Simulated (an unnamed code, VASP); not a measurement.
One calculation of H, two programs

INCAR

```
SYSTEM = H
PREC = Accurate
ENCUT = 600
EDIFF = 1E-6
ISMEAR = -1
SIGMA = 0.05
LREAL = .False.
LASPH = .True.
NELM = 100
ALGO = Normal
ISIF = 3
LWAVE = .False.
LCHARG = .False.
GGA = PE
IBRION = 2
NSW = 100
EDIFFG = -0.005
```

The input KPOINTS:

```
regular mesh
0
Gamma
  14 14 14
  0 0 0
```

Contents of POSCAR:

```
H
1.0
    0.0000000000      2.2322827293      2.2322827293
    2.2322827293      0.0000000000      2.2322827293
    2.2322827293      2.2322827293      0.0000000000
H
2
Direct
    0.0000000000      0.0000000000      0.0000000000
    0.2500000000      0.2500000000      0.2500000000
```

Input for the unnamed code:

```yaml
crystal:
  lattice:
    - [0.0, 2.2322827293, 2.2322827293]
    - [2.2322827293, 0.0, 2.2322827293]
    - [2.2322827293, 2.2322827293, 0.0]
  atoms:
    - { symbol: H, position: [0.0, 0.0, 0.0] }
    - { symbol: H, position: [0.25, 0.25, 0.25] }
kpoints:
  mp_grid: { grid: [14, 14, 14] }
scf:
  occupations: { method: fermi_dirac, width: 0.05 }
  mixing: { preconditioner: local_kerker }
hamiltonian:
  xc: pbe
  pseudopotentials: { kind: paw, paw: { folder: soft_1 } }
output:
  forces: true
  stress: true
  write_density: true
  write_potential: true
  elf: true
  volumetric_format: npy
relax:
  f_tol: 0.005
  max_steps: 80
  cell: {}
```

Alike in both runs: task relaxation of cell and atoms; functional PBE; k mesh 14 × 14 × 14; occupations fermi-dirac, width 0.05 eV; no spin polarisation.

|  | VASP | unnamed code |
| --- | --- | --- |
| version | VASP 6.6.1 | unnamed code |
| potentials or method | VASP PAW PBE potentials, release 64 (H) | PAW with the unnamed code's earlier generated frozen-core files (soft_1), scalar-relativistic |
| plane-wave cutoff (eV) | 600 | 420 |
| valence electrons in the cell | 2 | 2 |

|  | VASP | unnamed code | unnamed code less VASP |
| --- | --- | --- | --- |
| gap on the k mesh at the Fermi level, each at its own relaxed structure (eV) | none | none | - |
| relaxed volume (Å³/atom) | 3.42 | 3.41 | -0.004 |
| relaxed cell length with the largest relative difference (Å) | 2.130 | 2.129 | -0.0009 |

A gap of «none» marks a metal or a gap that the smearing closes.

Noted on VASP's run: the volume moved by over 15 %.

Run times:

|  | unnamed code | VASP |
| --- | --- | --- |
| wall time | 6.4 s | not given |
| run on | 1 thread | 1 core |
| processor | Arm Neoverse V2 | Intel Xeon 6975P-C (Granite Rapids) |
| launch command | `dft run input.yaml --threads 1 --pin off --max-ram 2048MiB --backend cpu --events-out ev --progress --plain --runs-dir out` | `mpirun -np 1 vasp_std > vasp.out` |

Each time is that of a single run on a host shared with other jobs, which can slow it. The unnamed code's time covers its whole relaxation, of 12 steps. The unnamed code was a development build. These times show the scale of the cost.
